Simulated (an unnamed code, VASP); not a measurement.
**Two plane-wave programs on HfN**

```
CELL_PARAMETERS angstrom
0.00000 2.23398 2.23398
2.23398 0.00000 2.23398
2.23398 2.23398 0.00000
ATOMIC_POSITIONS crystal
Hf 0.99947 0.00158 0.00053
N 0.50671 0.47986 0.49329
```

Change from the starting cell: mode 4 frozen in at -0.060 Å and mode 6 at -0.030 Å (largest displacements).

Alike in both runs: task single point; functional LDA; k mesh 18 × 18 × 18; occupations gaussian, width 0.15 eV; no spin polarisation.

```csv
,VASP,unnamed code
version,VASP 6.6.1,unnamed code
potentials or method,"VASP PAW LDA potentials, release 64 (Hf_pv, N)","scalar-relativistic, plane waves, PAW"
plane-wave cutoff (eV),520,520
valence electrons in the cell,15,31
```

|  | VASP | unnamed code | unnamed code less VASP |
| --- | --- | --- | --- |
| gap on the k mesh at the Fermi level (eV) | none | none | - |
| pressure (GPa) | -0.4 | 0.8 | +1.18 |
| traceless stress, the component that is largest in VASP (GPa) | 1.03 | 1.03 | 0.000 |
| rms of the force components (eV/Å) | 0.535 | 0.529 | -0.0057 |

The unnamed code warns that its potentials were made for another functional, while VASP's fit it. LDA's correlation is that of Perdew and Zunger in VASP and of Perdew and Wang (1992) in the unnamed code. Atom by atom the forces differ by 0.006 eV/Å (rms over components). A gap of «none» marks a metal or a gap that the smearing closes. VASP's potentials hold 15 valence electrons a cell and the unnamed code's 31, so a difference there can come from the potentials and not from the codes.

Spin-orbit coupling is off throughout.

Time and hardware:

|  | VASP | unnamed code |
| --- | --- | --- |
| wall time | not given | 150 s |
| run on | 1 core | 1 thread |
| processor | Intel Xeon 6975P-C (Granite Rapids) | Arm Neoverse N1 |
| launch command | `mpirun -np 1 vasp_std > vasp.out` | `dft run input.yaml --threads 1 --pin off --max-ram 2048MiB --backend cpu --events-out ev --progress --plain --runs-dir out` |

Each run was timed once on a shared host, so it is rough. A run may also have computed things that aren't shown. The unnamed code was a development build. These times show the scale of the cost.
